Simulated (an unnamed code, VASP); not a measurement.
**VO2 in VASP and in the unnamed code**

```xyz
6
Lattice="4.4821 0.0000 0.0000 0.0000 4.4821 0.0000 0.0000 0.0000 3.0254" Properties=species:S:1:pos:R:3 pbc="T T T"
V     0.0000    0.0000    0.0000
V     2.2410    2.2410    1.5127
O     1.3401    1.3401    0.0000
O     0.9009    3.5811    1.5127
O     3.1420    3.1420    0.0000
O     3.5811    0.9009    1.5127
```

Alike in both runs: functional PBE; k mesh 6 × 6 × 10; occupations gaussian, width 0.02 eV; collinear spin; Hubbard terms V d U = 3.25 eV.

The unnamed code relaxed the structure, and its values are those at the end. VASP's run is a single point on that final structure, the one shown.

|  | VASP | unnamed code |
| --- | --- | --- |
| version | VASP 6.6.1 | unnamed code |
| potentials or method | VASP PAW PBE potentials, release 64 (V_sv, O) | scalar-relativistic, plane waves, PAW |
| plane-wave cutoff (eV) | 600 | 420 |
| valence electrons in the cell | 50 | 50 |

|  | VASP | unnamed code | unnamed code less VASP |
| --- | --- | --- | --- |
| gap on the k mesh at the Fermi level (eV) | 0.99 | 0.88 | -0.115 |
| least direct gap on the mesh (eV) | 1.24 | 1.07 | -0.164 |
| pressure (GPa) | 3.4 | 0.0 | -3.38 |
| rms of the force components (eV/Å) | 0.022 | 0.002 | -0.0201 |
| net moment per atom (μB) | 0.33 | 0.33 | 0.000 |
| size of the moment on the site where the two differ most (μB) | 1.07 | 0.86 | -0.211 |

Site moments also hang on the region over which each program counts them. The programs project onto different local orbitals, so the same U acts differently, and such runs can settle in different states.

Time and hardware:

|  | VASP | unnamed code |
| --- | --- | --- |
| wall time | not given | 20 s |
| run on | 1 core | 2 threads |
| processor | Intel Xeon Platinum 8259CL (Skylake/Cascade Lake) | Intel Xeon Platinum 8559C (Emerald Rapids) |
| launch command | `mpirun -np 1 vasp_std > vasp.out` | `dft run input.yaml --threads 2 --pin off --max-ram 5120MiB --backend cpu --events-out ev --progress --plain --runs-dir out` |

Each run was timed once on a shared host, so it is rough. The unnamed code's time covers its whole relaxation, of 3 steps. The unnamed code was a development build.
